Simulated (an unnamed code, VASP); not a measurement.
## KCl: VASP beside the unnamed code

```
CELL_PARAMETERS angstrom
4.34008 0.00000 0.00000
-2.17004 3.75862 0.00000
0.00000 0.00000 7.63597
ATOMIC_POSITIONS crystal
K 0.00000 0.00000 0.00000
K 0.00000 0.00000 0.50000
Cl 0.33333 0.66667 0.25000
Cl 0.66667 0.33333 0.75000
```

Alike in both runs: task single point; functional PBEsol; k mesh 6 × 6 × 2; no spin polarisation.

|  | VASP | unnamed code |
| --- | --- | --- |
| version | VASP 6.6.1 | unnamed code |
| potentials or method | VASP PAW PBE potentials, release 64 (K_sv, Cl) | plane waves |
| plane-wave cutoff (eV) | 500 | 420 |
| occupations | gaussian, width 0.01 eV | fixed |
| valence electrons in the cell | 32 | 32 |

The unnamed code gave:

| Property | Result |
| --- | --- |
| gap on the k mesh at the Fermi level (eV) | 4.97 |
| pressure (GPa) | -0.4 |

Which values does VASP return?

gap on the k mesh at the Fermi level (eV): 4.97; pressure (GPa): -0.3.

VASP's potentials were made for PBE, not for PBEsol.

Run times:

|  | VASP | unnamed code |
| --- | --- | --- |
| wall time | not given | 1.3 s |
| run on | 1 core | 4 threads |
| processor | Intel Xeon 8259CL | Arm Neoverse N1 |
| launch command | `mpirun -np 1 vasp_std > vasp.out` | `dft run input.yaml --threads 4 --pin off --max-ram 3686MiB --backend cpu --events-out ev --progress --plain --runs-dir out` |

Each time is that of a single run on a host shared with other jobs, which can slow it. A time includes anything else that the run computed. The unnamed code was a development build.
